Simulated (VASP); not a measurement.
# ZnO in VASP: relaxation of the atoms with PBE

Aim: the relaxation of the atoms of ZnO with PBE.

Program: VASP 6.6.1. These are calculated values, not measurements. Logs are shortened: lines on timing, memory, paths and dates and some standing lists are left out, and cuts for length are marked.

### Step 1. The cell of the first run

The cell holds a slab with vacuum, 4 atoms: a = 3.279 Å, b = 5.294 Å, c = 16.947 Å, α = 90.00°, β = 90.00°, γ = 90.00°.

### Step 2. Relaxation of the atoms, PBE

INCAR

```
SYSTEM = ZnO
ALGO     = Normal         ! electronic algorithm
DIPOL    = 0.5 0.5 0.500
EDIFF    = 1E-6           ! SCF threshold, eV
EDIFFG   = -0.01          ! ionic threshold
ENCUT    = 520            ! plane-wave cutoff, eV
GGA      = PE             ! functional
IBRION   = 2              ! ionic algorithm
IDIPOL   = 3            
ISIF     = 2              ! what is computed and relaxed
ISMEAR   = -1             ! smearing method
LASPH    = .TRUE.         ! aspherical terms in the spheres
LCHARG   = .FALSE.        ! write CHGCAR
LDIPOL   = .TRUE.       
LREAL    = .FALSE.        ! projectors in reciprocal space
LWAVE    = .FALSE.        ! write WAVECAR
NELM     = 80             ! most SCF steps
NSW      = 60             ! ionic steps
PREC     = Accurate       ! precision mode
SIGMA    = 0.02           ! smearing width, eV
```

KPOINTS

```
k-points
0
G
  9 6 1
  0 0 0
```

POSCAR

```
ZnO
1.0
    3.2791047000      0.0000000000      0.0000000000
    0.0000000000      5.2939910131      0.0000000000
    0.0000000000      0.0000000000     16.9466000000
Zn O
2 2
Direct
    0.7500000000      0.0604846020      0.4720712123
    0.2500000000      0.5604846020      0.5279287877
    0.7500000000      0.4395153980      0.4720712123
    0.2500000000      0.9395153980      0.5279287877
```

Potentials or basis: VASP PAW PBE potentials, release 64 (Zn, O).

Command:

```bash
> cat potpaw_PBE.64/Zn/POTCAR potpaw_PBE.64/O/POTCAR > POTCAR
> mpirun -np 1 vasp_std > vasp.out
```

OUTCAR:

```text
SYSTEM = ZnO
   EDIFF = 1E-6
   EDIFFG = -0.01
   ENCUT = 520
   GGA = PE
   IBRION = 2
   ISIF = 2
   ISMEAR = -1
   LASPH = .TRUE.
   LREAL = .FALSE.
   NELM = 80
   NSW = 60
   PREC = Accurate

 ion  position               nearest neighbor table
   1  0.750  0.060  0.472-   4 2.00   4 2.00   3 2.01
   2  0.250  0.560  0.528-   3 2.00   3 2.00   4 2.01
   3  0.750  0.440  0.472-   2 2.00   2 2.00   1 2.01
   4  0.250  0.940  0.528-   1 2.00   1 2.00   2 2.01

  LATTYP: Found a simple orthorhombic cell.
 ALAT       =     3.2791047000
 B/A-ratio  =     1.6144623296
 C/A-ratio  =     5.1680570004

  Lattice vectors:

 A1 = (   3.2791047000,   0.0000000000,   0.0000000000)
 A2 = (   0.0000000000,   5.2939910131,   0.0000000000)
 A3 = (   0.0000000000,   0.0000000000,  16.9466000000)

Analysis of symmetry for initial positions (statically):
=====================================================================
 Subroutine PRICEL returns:
 Original cell was already a primitive cell.

 Routine SETGRP: Setting up the symmetry group for a
 simple orthorhombic supercell.

 Subroutine GETGRP returns: Found  4 space group operations
 (whereof  1 operations were pure point group operations)
 out of a pool of  8 trial point group operations.

The static configuration has the point symmetry C_1 .
 The point group associated with its full space group is C_2v.

Analysis of symmetry for dynamics (positions and initial velocities):
=====================================================================
 Subroutine PRICEL returns:
 Original cell was already a primitive cell.

 Routine SETGRP: Setting up the symmetry group for a
 simple orthorhombic supercell.

 Subroutine GETGRP returns: Found  4 space group operations
 (whereof  1 operations were pure point group operations)
 out of a pool of  8 trial point group operations.

The dynamic configuration has the point symmetry C_1 .
 The point group associated with its full space group is C_2v.

 Subroutine INISYM returns: Found  4 space group operations
 (whereof  1 operations are pure point group operations),
 and found     1 'primitive' translations

----------------------------------------------------------------------------------------

                                     Primitive cell

  volume of cell :     294.1854

  direct lattice vectors                    reciprocal lattice vectors
     3.279104700  0.000000000  0.000000000     0.304961290  0.000000000  0.000000000
     0.000000000  5.293991013  0.000000000     0.000000000  0.188893407  0.000000000
     0.000000000  0.000000000 16.946600000     0.000000000  0.000000000  0.059008887

  length of vectors
     3.279104700  5.293991013 16.946600000     0.304961290  0.188893407  0.059008887

  position of ions in fractional coordinates (direct lattice)
     0.750000000  0.060484602  0.472071212
     0.250000000  0.560484602  0.527928788
     0.750000000  0.439515398  0.472071212
     0.250000000  0.939515398  0.527928788

  ion indices of the primitive-cell ions
   primitive index   ion index
                 1           1
                 2           2
                 3           3
                 4           4

----------------------------------------------------------------------------------------

 KPOINTS: k-points

Automatic generation of k-mesh.
 Grid dimensions read from file:
 generate k-points for:    9    6    1

 Generating k-lattice:

  Cartesian coordinates                     Fractional coordinates (reciprocal lattice)
     0.033884588  0.000000000  0.000000000     0.111111111  0.000000000  0.000000000
     0.000000000  0.031482235  0.000000000     0.000000000  0.166666667  0.000000000
     0.000000000  0.000000000  0.059008887     0.000000000  0.000000000  1.000000000

  Length of vectors
     0.033884588  0.031482235  0.059008887

  Shift w.r.t. Gamma in fractional coordinates (k-lattice)
     0.000000000  0.000000000  0.000000000

 Subroutine IBZKPT returns following result:
 ===========================================

 Found     20 irreducible k-points:

 Following reciprocal coordinates:
            Coordinates               Weight
  0.000000  0.000000  0.000000      1.000000
  0.111111  0.000000  0.000000      2.000000
  0.222222  0.000000  0.000000      2.000000
  0.333333  0.000000  0.000000      2.000000
  0.444444  0.000000  0.000000      2.000000
  0.000000  0.166667  0.000000      2.000000
[... 12 lines left out ...]
  0.333333  0.500000  0.000000      2.000000
  0.444444  0.500000  0.000000      2.000000
   k-points           NKPTS =     20   k-points in BZ     NKDIM =     20   number of bands    NBANDS=     22
   number of dos      NEDOS =    301   number of ions     NIONS =      4
   total plane-waves  NPLWV = 120960
   dimension x,y,z NGX =    24 NGY =   40 NGZ =  126
   dimension x,y,z NGXF=    48 NGYF=   80 NGZF=  252
   ions per type =               2   2
   NGX,Y,Z   is equivalent  to a cutoff of  12.17, 12.56, 12.36 a.u.
   NGXF,Y,Z  is equivalent  to a cutoff of  24.34, 25.12, 24.72 a.u.
 SYSTEM =  ZnO
   PREC   = accura    normal or accurate (medium, high low for compatibility)
   ISTART =      0    job   : 0-new  1-cont  2-samecut
   ICHARG =      2    charge: 1-file 2-atom 10-const
   ISPIN  =      1    spin polarized calculation?
   LNONCOLLINEAR =      F non collinear calculations
   LSORBIT =      F    spin-orbit coupling
   LASPH  =      T    aspherical Exc in radial PAW
   ENCUT  =  520.0 eV  38.22 Ry    6.18 a.u.   6.10  9.84 31.51*2*pi/ulx,y,z
   NELM   =     80;   NELMIN=  2; NELMDL= -5     # of ELM steps
   EDIFF  = 0.1E-05   stopping-criterion for ELM
   LREAL  =      F    real-space projection
   EDIFFG = -.1E-01   stopping-criterion for IOM
   NSW    =     60    number of steps for IOM
   IBRION =      2    ionic relax: 0-MD 1-quasi-New 2-CG
   NFREE  =      1    steps in history (QN), initial steepest desc. (CG)
   ISIF   =      2    stress and relaxation
   ISYM   =      2    0-nonsym 1-usesym 2-fastsym
   POTIM  = 0.5000    time-step for ionic-motion
   TEBEG  =    0.0;   TEEND  =   0.0 temperature during run
   PSTRESS=    0.0 pullay stress
   NELECT =      36.0000    total number of electrons
   NUPDOWN=      -1.0000    fix difference up-down
   EMIN   =  10.00;   EMAX   =-10.00  energy-range for DOS
   EFERMI =   0.00;   METHOD = LEGACY
   ISMEAR =    -1;   SIGMA  =   0.02  broadening in eV -4-tet -1-fermi 0-gaus
   EFERMI_NEDOS =   21; number of points for ismear=-14 and -15
   IALGO  =     38    algorithm
   IMIX   =      4    mixing-type and parameters
     AMIX     =   0.40;   BMIX     =  1.00
     AMIX_MAG =   1.60;   BMIX_MAG =  1.00
  volume/ion in A,a.u.               =      73.55       496.32
  Fermi-wavevector in a.u.,A,eV,Ry     =   0.812772  1.535916  8.987982  0.660598
  Thomas-Fermi vector in A             =   1.922375
   LORBIT       =      0    0 simple, 1 ext, 2 COOP (PROOUT), +10 PAW based schemes
   GGA     = PE    functional components
   LHFCALC =     F    Hartree Fock is set to
   AEXX    =    0.0000 exact exchange contribution
   IVDW    =     0    specifies the selected vdW correction
   LEPSILON=     F    determine dielectric tensor
   LRPA    =     F    only Hartree local field effects (RPA)
 conjugate gradient relaxation of ions
 non-spin polarized calculation
  energy-cutoff  :      520.00
  volume of cell :      294.19
 maximum number of plane-waves:      7970
   NGX = 13   NGY = 19   NGZ = 63

--------------------------------------- Ionic step        1  -------------------------------------------

 number of electron      36.0000006 magnetization

 Free energy of the ion-electron system (eV)
  ---------------------------------------------------
  ext. energy  EPLUGINS =         0.00000000
  ---------------------------------------------------
  free energy    TOTEN  =       -15.75463789 eV

  energy without entropy =      -15.75463789  energy(sigma->0) =      -15.75463789

------------------------ aborting loop because EDIFF is reached ----------------------------------------

  FORCE on cell =-STRESS in cart. coord.  units (eV):
  Direction    XX          YY          ZZ          XY          YZ          ZX
  --------------------------------------------------------------------------------------
  -------------------------------------------------------------------------------------
  Total       -2.6175879     -3.8437007     -2.8058553      0.0000000      0.0000000      0.0000000
  in kB      -14.2557739    -20.9333666    -15.2811059      0.0000000      0.0000000      0.0000000
  external PRESSURE =     -16.8234155 kB  Pullay stress =       0.0000000 kB
[... 95 lines left out ...]
  FREE ENERGIE OF THE ION-ELECTRON SYSTEM (eV)
  ---------------------------------------------------
  free  energy   TOTEN  =       -16.6476037080 eV

  energy  without entropy=      -16.6476037080  energy(sigma->0) =      -16.64760371

 dipolmoment           0.000000      0.000000     -0.000000 electrons x Angstroem

[... ionic steps 4 to 22 ...]

--------------------------------------- Ionic step       23  -------------------------------------------

 number of electron      35.9999963 magnetization

------------------------ aborting loop because EDIFF is reached ----------------------------------------
[... 71 lines left out ...]
--------------------------------------- Ionic step       25  -------------------------------------------

 number of electron      35.9999962 magnetization

 dipolmoment           0.000000      0.000000      0.000000 electrons x Angstroem

 Free energy of the ion-electron system (eV)
  ---------------------------------------------------
  ext. energy  EPLUGINS =         0.00000000
  ---------------------------------------------------
  free energy    TOTEN  =       -16.80799259 eV

  energy without entropy =      -16.80799259  energy(sigma->0) =      -16.80799259

 E-fermi :  -3.9194     XC(G=0):  -2.4707

 val. band max:       -4.3669296879   @ k =   0.0000   0.0000   0.0000
 cond. band min:      -2.5979585080   @ k =   0.0000   0.0000   0.0000
 fundamental gap:      1.7689711799
 Fermi energy:        -3.9193737196

 k-point     1 :       0.0000    0.0000    0.0000
  band No.  band energies     occupation
      1     -21.9906      2.00000
      2     -21.4612      2.00000
      3     -10.6298      2.00000
      4     -10.4382      2.00000
      5     -10.2866      2.00000
      6      -9.7160      2.00000
[... 489 lines left out ...]
     21       2.2641      0.00000
     22       2.2641      0.00000

------------------------ aborting loop because EDIFF is reached ----------------------------------------

 vacuum level on the upper side and lower side of the slab       (xc-potential included)        -0.110        -0.110

  FORCE on cell =-STRESS in cart. coord.  units (eV):
  Direction    XX          YY          ZZ          XY          YZ          ZX
  --------------------------------------------------------------------------------------
  -------------------------------------------------------------------------------------
  Total        1.9897921      2.4544706     -0.0655301      0.0000000      0.0000000      0.0000000
  in kB       10.8367044     13.3674128     -0.3568866      0.0000000      0.0000000      0.0000000
  external PRESSURE =       7.9490769 kB  Pullay stress =       0.0000000 kB
[... 19 lines left out ...]
  FREE ENERGIE OF THE ION-ELECTRON SYSTEM (eV)
  ---------------------------------------------------
  free  energy   TOTEN  =       -16.8079925882 eV

  energy  without entropy=      -16.8079925882  energy(sigma->0) =      -16.80799259

 reached required accuracy - stopping structural energy minimisation

 vacuum level on the upper side and lower side of the slab         0.978         0.978
```

Run time: 33 min. Hardware: 1 thread of Intel Xeon (Emerald Rapids), shared host; peak memory 0.42 GiB.

What came out:

```
Free energy                  : -16.8080 eV
Energy gained by relaxing    : 263.3 meV/atom
Ionic steps                  : 25
Largest force after relaxing : 0.006 eV/Å
Band gap on the k mesh       : 1.77 eV
```

Forces on the atoms (eV/Å):
```
Zn   0.000 -0.001  0.006
Zn   0.000 -0.001 -0.006
O    0.000  0.001 -0.004
O    0.000  0.001  0.004
```

Step by step:
```tsv
step	energy change (eV)	largest force (eV/Å)	pressure (GPa)
1	0.0000	1.8933	-1.68
2	-0.4126	1.3797	-0.80
3	-0.8930	0.6189	1.29
4	-0.9083	0.7495	1.63
5	-0.9266	0.6159	1.73
6	-0.9487	0.2518	1.64
7	-0.9599	0.2196	1.69
8	-0.9855	0.1605	1.81
9	-1.0056	0.2109	1.77
10	-1.0221	0.2125	1.55
11	-1.0453	0.2229	0.77
12	-1.0464	0.1421	0.56
13	-1.0482	0.0971	0.65
14	-1.0494	0.0837	0.68
15	-1.0517	0.0614	0.76
16	-1.0518	0.1081	0.90
17	-1.0525	0.0736	0.84
18	-1.0529	0.0581	0.87
19	-1.0530	0.0298	0.85
20	-1.0532	0.0203	0.84
21	-1.0533	0.0125	0.83
22	-1.0533	0.0127	0.83
23	-1.0533	0.0125	0.81
24	-1.0533	0.0102	0.82
25	-1.0534	0.0061	0.79
```

Final structure:
```cif
data_structure
_symmetry_space_group_name_H-M 'P 1'
_symmetry_Int_Tables_number 1
_cell_length_a 3.2791
_cell_length_b 5.2940
_cell_length_c 16.9466
_cell_angle_alpha 90.000
_cell_angle_beta 90.000
_cell_angle_gamma 90.000
_cell_volume 294.19
loop_
_atom_site_label
_atom_site_type_symbol
_atom_site_fract_x
_atom_site_fract_y
_atom_site_fract_z
_atom_site_occupancy
Zn1 Zn 0.75000 0.08201 0.51004 1
Zn2 Zn 0.25000 0.58201 0.48996 1
O1 O 0.75000 0.41799 0.47272 1
O2 O 0.25000 0.91799 0.52728 1
```
